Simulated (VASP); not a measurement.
A run of VASP 6.6.1 is set up as follows.

The input INCAR:

```
ALGO = Normal
EDIFF = 1E-6
ENCUT = 600
GGA = PS
GGA_COMPAT = F
ISIF = 2
ISMEAR = 0
LASPH = T
LCHARG = F
LREAL = F
LWAVE = F
NBANDS = 28
NELM = 120
PREC = Accurate
SIGMA = 0.1
```

KPOINTS

```
k-points
0
Gamma
  6 6 6
```

POSCAR

```
SrTiO3
1.0
    3.9127013100      0.0000000000      0.0000000000
    0.0000000000      3.9127013100      0.0000000000
    0.0000000000      0.0000000000      3.9127013100
Sr Ti O
1 1 3
Direct
    0.0000000000      0.0000000000      0.0000000000
    0.5000000000      0.5000000000      0.5000000000
    0.5000000000      0.5000000000      0.0000000000
    0.5000000000      0.0000000000      0.5000000000
    0.0000000000      0.5000000000      0.5000000000
```

Potentials or basis: VASP PAW PBE potentials, release 64 (Sr_sv, Ti_sv, O).

Run with:

```sh
$ cat potpaw_PBE.64/Sr_sv/POTCAR potpaw_PBE.64/Ti_sv/POTCAR potpaw_PBE.64/O/POTCAR > POTCAR
$ mpirun -np 1 vasp_std > vasp.out
```

Estimate the band gap on the k mesh.

1.79 eV (least direct gap 2.15 eV).

What does it give for the pressure?

-2.5 GPa.

Caveat: the PAW data sets were made with another functional, which shifts forces and pressure a little. A k mesh can miss the band edges.

The PBEsol single point behind this (5 atoms in its input) took 56 s of wall time on one MPI rank of AMD EPYC 7R13 (Zen 3). The host was shared, so the time is rough.
